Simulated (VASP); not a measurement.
# Si2As (Immm) in VASP: single point with PBE

Aim: the single point of Si2As with PBE.

All numbers are computed with VASP 6.6.1; they aren't measurements. Logs are shortened: lines on timing, memory, paths and dates and some standing lists are left out, and cuts for length are marked.

## 1. The cell of the first run

Symmetry: Immm, No. 71, orthorhombic system. The conventional cell has a = 3.272 Å, b = 3.285 Å, c = 9.128 Å, α = 90.00°, β = 90.00°, γ = 90.00°. Si (site symmetry mm2) has 9 Si at 2.63 to 3.32 Å and 5 As at 2.85 to 2.91 Å within 3.5 Å. As (site symmetry mmm) has 10 Si at 2.85 to 2.91 Å and 4 As at 3.27 to 3.29 Å within 3.8 Å.

The cell was generated, and may not be a known phase.

## 2. Single point, PBE

Input file INCAR:

```
SYSTEM = Si2As
  PREC = Accurate
  ENCUT = 500
  EDIFF = 1E-6
  ISMEAR = 0
  SIGMA = 0.2
  LREAL = .FALSE.
  LASPH = .TRUE.
  NELM = 120
  ALGO = Normal
  ISIF = 2
  LWAVE = .FALSE.
  LCHARG = .FALSE.
  GGA = PE
  NBANDS = 14
  GGA_COMPAT = .FALSE.
```

Input file KPOINTS:

```
regular mesh
0
G
  8 8 8
  0 0 0
```

Input file POSCAR:

```
Si2As
1.0
   -1.6427119809      1.6360436097      4.5642029144
    1.6427119809     -1.6360436097      4.5642029144
    1.6427119809      1.6360436097     -4.5642029144
Si As
2 1
Direct
    0.6817040669      0.6817040669      0.0000000000
    0.3182959331      0.3182959331      0.0000000000
    0.0000000000      0.0000000000      0.0000000000
```

Potentials or basis: VASP PAW PBE potentials, release 64 (Si, As).

The run is started by

```sh
$ cat potpaw_PBE.64/Si/POTCAR potpaw_PBE.64/As/POTCAR > POTCAR
$ mpirun -np 1 vasp_std > vasp.out
```

OUTCAR:

```text
SYSTEM = Si2As
   PREC = Accurate
   ENCUT = 500
   EDIFF = 1E-6
   ISMEAR = 0
   LREAL = .FALSE.
   LASPH = .TRUE.
   NELM = 120
   ISIF = 2
   GGA = PE

 ion  position               nearest neighbor table
   1  0.682  0.682  0.000-   2 2.63   2 2.63   2 2.63   2 2.63   3 2.85   3 2.85   3 2.85   3 2.85
                             3 2.91
   2  0.318  0.318  0.000-   1 2.63   1 2.63   1 2.63   1 2.63   3 2.85   3 2.85   3 2.85   3 2.85
                             3 2.91
   3  0.000  0.000  0.000-   1 2.85   1 2.85   1 2.85   2 2.85   1 2.85   2 2.85   2 2.85   2 2.85
                             1 2.91   2 2.91

  LATTYP: Found a body centered orthorhombic cell.
 ALAT       =     3.2720872194
 B/A-ratio  =     1.0040759129
 C/A-ratio  =     2.7897807169

  Lattice vectors:

 A1 = (  -1.6427119809,  -1.6360436097,   4.5642029144)
 A2 = (   1.6427119809,   1.6360436097,   4.5642029144)
 A3 = (  -1.6427119809,   1.6360436097,  -4.5642029144)

Analysis of symmetry for initial positions (statically):
=====================================================================
 Subroutine PRICEL returns:
 Original cell was already a primitive cell.

 Routine SETGRP: Setting up the symmetry group for a
 body centered orthorhombic supercell.

 Subroutine GETGRP returns: Found  8 space group operations
 (whereof  8 operations were pure point group operations)
 out of a pool of  8 trial point group operations.

The static configuration has the point symmetry D_2h.

Analysis of symmetry for dynamics (positions and initial velocities):
=====================================================================
 Subroutine PRICEL returns:
 Original cell was already a primitive cell.

 Routine SETGRP: Setting up the symmetry group for a
 body centered orthorhombic supercell.

 Subroutine GETGRP returns: Found  8 space group operations
 (whereof  8 operations were pure point group operations)
 out of a pool of  8 trial point group operations.

The dynamic configuration has the point symmetry D_2h.

 Subroutine INISYM returns: Found  8 space group operations
 (whereof  8 operations are pure point group operations),
 and found     1 'primitive' translations

----------------------------------------------------------------------------------------

                                     Primitive cell

  volume of cell :      49.0661

  direct lattice vectors                    reciprocal lattice vectors
    -1.642711981  1.636043610  4.564202914     0.000000000  0.305615325  0.109548153
     1.642711981 -1.636043610  4.564202914     0.304374720  0.000000000  0.109548153
     1.642711981  1.636043610 -4.564202914     0.304374720  0.305615325  0.000000000

  length of vectors
     5.119286043  5.119286043  5.119286043     0.324656010  0.323488436  0.431328990

  position of ions in fractional coordinates (direct lattice)
     0.681704067  0.681704067  0.000000000
     0.318295933  0.318295933  0.000000000
     0.000000000  0.000000000  0.000000000

  ion indices of the primitive-cell ions
   primitive index   ion index
                 1           1
                 2           2
                 3           3

----------------------------------------------------------------------------------------

 KPOINTS: regular mesh

Automatic generation of k-mesh.
 Grid dimensions read from file:
 generate k-points for:    8    8    8

 Generating k-lattice:

  Cartesian coordinates                     Fractional coordinates (reciprocal lattice)
     0.000000000  0.038201916  0.013693519     0.125000000  0.000000000  0.000000000
     0.038046840  0.000000000  0.013693519     0.000000000  0.125000000  0.000000000
     0.038046840  0.038201916  0.000000000     0.000000000  0.000000000  0.125000000

  Length of vectors
     0.040582001  0.040436055  0.053916124

  Shift w.r.t. Gamma in fractional coordinates (k-lattice)
     0.000000000  0.000000000  0.000000000

 Subroutine IBZKPT returns following result:
 ===========================================

 Found     95 irreducible k-points:

 Following reciprocal coordinates:
            Coordinates               Weight
  0.000000  0.000000  0.000000      1.000000
  0.125000  0.000000  0.000000      4.000000
  0.250000  0.000000  0.000000      4.000000
  0.375000  0.000000  0.000000      4.000000
  0.500000  0.000000  0.000000      2.000000
 -0.000000  0.125000  0.000000      4.000000
[... 16 lines left out ...]
  0.125000  0.375000  0.000000      8.000000
  0.250000  0.375000 -0.000000      8.000000
 [... further k-points ...]
   k-points           NKPTS =     95   k-points in BZ     NKDIM =     95   number of bands    NBANDS=     14
   number of dos      NEDOS =    301   number of ions     NIONS =      3
   total plane-waves  NPLWV =  64000
   dimension x,y,z NGX =    40 NGY =   40 NGZ =   40
   dimension x,y,z NGXF=    80 NGYF=   80 NGZF=   80
   ions per type =               2   1
   NGX,Y,Z   is equivalent  to a cutoff of  12.99, 12.99, 12.99 a.u.
   NGXF,Y,Z  is equivalent  to a cutoff of  25.98, 25.98, 25.98 a.u.
 SYSTEM =  Si2As
   PREC   = accura    normal or accurate (medium, high low for compatibility)
   ISTART =      0    job   : 0-new  1-cont  2-samecut
   ICHARG =      2    charge: 1-file 2-atom 10-const
   ISPIN  =      1    spin polarized calculation?
   LNONCOLLINEAR =      F non collinear calculations
   LSORBIT =      F    spin-orbit coupling
   LASPH  =      T    aspherical Exc in radial PAW
   ENCUT  =  500.0 eV  36.75 Ry    6.06 a.u.   9.33  9.33  9.33*2*pi/ulx,y,z
   NELM   =    120;   NELMIN=  2; NELMDL= -5     # of ELM steps
   EDIFF  = 0.1E-05   stopping-criterion for ELM
   LREAL  =      F    real-space projection
   EDIFFG = 0.1E-04   stopping-criterion for IOM
   NSW    =      0    number of steps for IOM
   IBRION =     -1    ionic relax: 0-MD 1-quasi-New 2-CG
   NFREE  =      0    steps in history (QN), initial steepest desc. (CG)
   ISIF   =      2    stress and relaxation
   ISYM   =      2    0-nonsym 1-usesym 2-fastsym
   POTIM  = 0.5000    time-step for ionic-motion
   TEBEG  =    0.0;   TEEND  =   0.0 temperature during run
   PSTRESS=    0.0 pullay stress
   NELECT =      13.0000    total number of electrons
   NUPDOWN=      -1.0000    fix difference up-down
   EMIN   =  10.00;   EMAX   =-10.00  energy-range for DOS
   EFERMI =   0.00;   METHOD = LEGACY
   ISMEAR =     0;   SIGMA  =   0.20  broadening in eV -4-tet -1-fermi 0-gaus
   EFERMI_NEDOS =   21; number of points for ismear=-14 and -15
   IALGO  =     38    algorithm
   IMIX   =      4    mixing-type and parameters
     AMIX     =   0.40;   BMIX     =  1.00
     AMIX_MAG =   1.60;   BMIX_MAG =  1.00
  volume/ion in A,a.u.               =      16.36       110.37
  Fermi-wavevector in a.u.,A,eV,Ry     =   1.051467  1.986984 15.042360  1.105582
  Thomas-Fermi vector in A             =   2.186511
   LORBIT       =      0    0 simple, 1 ext, 2 COOP (PROOUT), +10 PAW based schemes
   GGA     = PE    functional components
   LHFCALC =     F    Hartree Fock is set to
   AEXX    =    0.0000 exact exchange contribution
   IVDW    =     0    specifies the selected vdW correction
   LEPSILON=     F    determine dielectric tensor
   LRPA    =     F    only Hartree local field effects (RPA)
 non-spin polarized calculation
 Gauss-broadening in eV      SIGMA  =   0.20
  energy-cutoff  :      500.00
  volume of cell :       49.07
 maximum number of plane-waves:      1268
 NGX is ok and might be reduce to    40

 number of electron      13.0000000 magnetization

 Free energy of the ion-electron system (eV)
  ---------------------------------------------------
  ext. energy  EPLUGINS =         0.00000000
  ---------------------------------------------------
  free energy    TOTEN  =       -13.99748816 eV

  energy without entropy =      -13.97502697  energy(sigma->0) =      -13.98625756

 E-fermi :   8.4108     XC(G=0): -10.9438

 val. band max:        8.3901211845   @ k =   0.1250   0.3750   0.1250
 cond. band min:       8.4200265534   @ k =   0.5000   0.5000   0.1250
 fundamental gap:      0.0299053689
 Fermi energy:         8.4107522078

 k-point     1 :       0.0000    0.0000    0.0000
  band No.  band energies     occupation
      1      -6.1653      2.00000
      2       0.0840      2.00000
      3       1.5579      2.00000
      4       8.1183      1.96134
      5       8.2050      1.85422
      6       8.2230      1.81558
      7       8.3175      1.49028
      8       8.6827      0.05447
      9       9.0053      0.00003
     10      11.8697      0.00000
     11      13.5715      0.00000
     12      17.4536      0.00000
     13      17.4625      0.00000
     14      17.6580      0.00000

 k-point     2 :       0.1250    0.0000    0.0000
  band No.  band energies     occupation
      1      -5.9381      2.00000
      2      -0.1067      2.00000
      3       2.1344      2.00000
      4       5.6975      2.00000
      5       6.4989      2.00000
      6       7.9791      1.99773
      7       8.7804      0.00895
      8       9.8129      0.00000
      9      10.5779      0.00000
     10      13.3410      0.00000
     11      14.9026      0.00000
     12      15.9085      0.00000
     13      16.4075      0.00000
     14      17.0132      0.00000
[... 343 lines left out ...]
      1      -3.9054      2.00000
      2      -0.7677      2.00000
      3       0.7665      2.00000
      4       3.4412      2.00000
      5       6.4848      2.00000
      6       7.2467      2.00000
      7       9.5075      0.00000
      8       9.7660      0.00000
      9      10.6676      0.00000
     10      13.0095      0.00000
     11      13.5821      0.00000
     12      15.2073      0.00000
     13      16.8091      0.00000
     14      18.0875      0.00000

 k-point    24 :       0.2500    0.3750   -0.0000
  band No.  band energies     occupation
      1      -3.1941      2.00000
      2      -0.5623      2.00000
      3       1.0402      2.00000
      4       4.0052      2.00000
      5       4.6291      2.00000
      6       7.5151      2.00000
      7       8.1564      1.92789
      8       8.7206      0.02844
      9       9.4939      0.00000
     10      10.8880      0.00000
     11      13.2476      0.00000
     12      15.0698      0.00000
     13      17.7114      0.00000
     14      19.4807      0.00000

 [... further k-points ...]

------------------------ aborting loop because EDIFF is reached ----------------------------------------

  FORCE on cell =-STRESS in cart. coord.  units (eV):
  Direction    XX          YY          ZZ          XY          YZ          ZX
  --------------------------------------------------------------------------------------
  -------------------------------------------------------------------------------------
  Total        0.0189525      0.0934457     -0.0727166     -0.0000000      0.0000000      0.0000000
  in kB        0.6188656      3.0513264     -2.3744485     -0.0000000      0.0000000      0.0000000
  external PRESSURE =       0.4319145 kB  Pullay stress =       0.0000000 kB

 VOLUME and BASIS-vectors are now :
 -----------------------------------------------------------------------------
  energy-cutoff  :      500.00
  volume of cell :       49.07
      direct lattice vectors                 reciprocal lattice vectors
    -1.642711981  1.636043610  4.564202914     0.000000000  0.305615325  0.109548153
     1.642711981 -1.636043610  4.564202914     0.304374720  0.000000000  0.109548153
     1.642711981  1.636043610 -4.564202914     0.304374720  0.305615325  0.000000000

 POSITION                                       TOTAL-FORCE (eV/Angst)
 -----------------------------------------------------------------------------------
      0.00000      0.00000      6.22287         0.000000      0.000000      0.058956
      0.00000      0.00000      2.90553        -0.000000      0.000000     -0.058956
      0.00000      0.00000      0.00000         0.000000     -0.000000      0.000000
 -----------------------------------------------------------------------------------
    total drift:                                0.000000     -0.000000      0.000000

  FREE ENERGIE OF THE ION-ELECTRON SYSTEM (eV)
  ---------------------------------------------------
  free  energy   TOTEN  =       -13.9974881582 eV

  energy  without entropy=      -13.9750269673  energy(sigma->0) =      -13.98625756
```

Wall time 1.7 min (1 thread of Intel Xeon (Emerald Rapids), shared host); peak memory 0.26 GiB.

What came out:

```yaml
Free_energy: -13.9975 eV
Pressure: 0.0 GPa
Largest_force: 0.059 eV/Å
Band_gap_on_the_k_mesh: zero (an odd number of electrons rules out a gap without spin polarisation)
```

Forces in eV/Å, atoms in the order of the input:
```
Si   0.000  0.000  0.059
Si   0.000  0.000 -0.059
As   0.000  0.000  0.000
```

Stress tensor (GPa, compression positive):
```
 0.06  0.00  0.00
 0.00  0.31  0.00
 0.00  0.00 -0.24
```

Levels at points of the mesh, in eV from the Fermi level:
```csv
k point,band 2,band 3,band 4,band 5,band 6,band 7,band 8,band 9,band 10,band 11
"(0.00, 0.00, 0.00)",-8.33,-6.85,-0.29,-0.21,-0.19,-0.09,0.27,0.59,3.46,5.16
"(0.50, 0.00, 0.00)",-9.81,-7.58,-6.31,-0.34,-0.31,1.01,2.27,3.67,3.77,4.20
"(0.00, 0.50, 0.00)",-9.84,-7.61,-6.33,-0.36,-0.32,1.07,2.34,3.73,3.85,4.27
"(0.50, 0.50, 0.00)",-6.63,-6.23,-6.12,-5.00,-4.84,-1.37,-0.85,-0.62,1.12,4.94
"(0.50, 0.50, 0.50)",-12.28,-2.01,-1.86,-1.77,0.11,2.41,2.81,3.53,3.60,4.38
```

Caveat: an odd number of electrons without spin polarisation forces a metal; a magnetic or distorted state may lie lower.

The gap in the log of VASP goes by the Fermi energy; the results here count the filled bands.